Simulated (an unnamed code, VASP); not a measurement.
**One calculation of Y, two programs**

INCAR

```
SYSTEM = Y
  ALGO = Normal
  EDIFF = 1E-6
  ENCUT = 520
  GGA = PS
  ISIF = 2
  ISMEAR = 0
  LASPH = .TRUE.
  LCHARG = .FALSE.
  LREAL = .FALSE.
  LWAVE = .FALSE.
  NBANDS = 12
  NELM = 60
  PREC = Accurate
  SIGMA = 0.15
```

Contents of KPOINTS:

```
k-points
0
G
  16 16 16
  0 0 0
```

The input POSCAR:

```
Y
1.0
    0.0000000000      2.3607500000      2.4228750000
    2.3607500000      0.0000000000      2.4228750000
    2.3607500000      2.3607500000      0.0000000000
Y
1
Direct
    0.0000000000      0.0000000000      0.0000000000
```

Input for the unnamed code:

```yaml
crystal:
  lattice:
    - [0.0, 2.36075, 2.422875]
    - [2.36075, 0.0, 2.422875]
    - [2.36075, 2.36075, 0.0]
  atoms:
    - { symbol: "Y", position: [0.0, 0.0, 0.0] }
basis:
  ecutwfc: 420
kpoints:
  mp_grid: { grid: [16, 16, 16] }
hamiltonian:
  xc: pbesol
scf:
  occupations: { method: gaussian, width: 0.15 }
output:
  forces: true
  stress: true
  eigenvalues: true
```

Change from the starting cell: strain -0.050 along x and y, -0.025 along z, atoms carried along.

Alike in both runs: task single point; functional PBEsol; k mesh 16 × 16 × 16; occupations gaussian, width 0.15 eV; no spin polarisation.

|  | VASP | unnamed code |
| --- | --- | --- |
| version | VASP 6.6.1 | unnamed code |
| potentials or method | VASP PAW PBE potentials, release 64 (Y_sv) | scalar-relativistic, plane waves, PAW |
| plane-wave cutoff (eV) | 520 | 420 |
| valence electrons in the cell | 11 | 11 |

The unnamed code gave:

```
gap on the k mesh at the Fermi level (eV)                     : none
pressure (GPa)                                                : 6.9
traceless stress, the component that is largest in VASP (GPa) : -0.59
```

Problem. Which values does VASP return?

Solution. gap on the k mesh at the Fermi level (eV): none; pressure (GPa): 6.6; traceless stress, the component that is largest in VASP (GPa): -0.60.

VASP's potentials were made for PBE, not for PBEsol. A gap of «none» marks a metal or a gap that the smearing closes.

How long it took:

|  | unnamed code | VASP |
| --- | --- | --- |
| wall time | 5.2 s | not given |
| run on | 1 thread | 1 core |
| processor | Arm Neoverse V1 | Intel Xeon 8259CL |
| launch command | `dft run input.yaml --threads 1 --pin off --max-ram 2560MiB --backend cpu --events-out ev --progress --plain --runs-dir out` | `mpirun -np 1 vasp_std > vasp.out` |

Each run was timed once on a host shared with other jobs, which can slow it. A run may also have computed things that aren't shown. The unnamed code was a development build.
